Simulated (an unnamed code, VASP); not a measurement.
## Mg8O9: VASP beside the unnamed code

```
CELL_PARAMETERS angstrom
0.00000 3.85500 3.85500
3.85500 0.00000 3.85500
3.85500 3.85500 0.00000
ATOMIC_POSITIONS crystal
Mg 0.99956 0.99503 0.00292
Mg 0.97753 0.06791 0.47757
Mg 0.00271 0.49554 0.99934
Mg 0.00264 0.49533 0.50272
Mg 0.50285 0.99507 0.00292
Mg 0.50285 0.99504 0.49964
Mg 0.50967 0.47113 0.00975
Mg 0.49929 0.49554 0.50277
O 0.25654 0.24619 0.24879
O 0.26047 0.21884 0.76056
O 0.27683 0.74496 0.20180
O 0.27663 0.74497 0.77671
O 0.74881 0.24616 0.24887
O 0.74873 0.24618 0.75660
O 0.75306 0.74107 0.25314
O 0.70172 0.74495 0.77692
O 0.10103 0.69644 0.60105
```

Alike in both runs: functional PBE; k mesh 2 × 2 × 2; occupations fermi-dirac, width 0.05 eV; collinear spin.

The unnamed code relaxed the structure, and its values are those at the end. VASP's run is a single point on that final structure, the one shown.

```csv
,VASP,unnamed code
version,VASP 6.6.1,unnamed code
potentials or method,"VASP PAW PBE potentials, release 64 (Mg, O)","scalar-relativistic, plane waves, PAW"
plane-wave cutoff (eV),520,420
valence electrons in the cell,70,134
```

The unnamed code gave:

```
rms of the force components (eV/Å)                            : 0.013
net moment per atom (μB)                                      : 0.12
size of the moment on the site where the two differ most (μB) : 0.72
```

**Question.** Estimate VASP's values.

**Answer.** rms of the force components (eV/Å): 0.094; net moment per atom (μB): 0.03; size of the moment on the site where the two differ most (μB): 0.18.

Site moments also hang on the region over which each program counts them. VASP's potentials hold 70 valence electrons a cell and the unnamed code's 134, so a difference there can come from the potentials and not from the codes.

The k mesh is coarse, so the values compare programs but aren't converged.

Run times:

- unnamed code: 86 s of wall time on 1 thread of an Arm Neoverse V1, started by `dft run input.yaml --threads 1 --pin off --max-ram 3072MiB --backend cpu --events-out ev --progress --plain --runs-dir out`.

Each time is that of a single run on a shared host, so it is rough. The unnamed code's time covers its whole relaxation, of 9 steps. The unnamed code was a development build. These times show the scale of the cost.
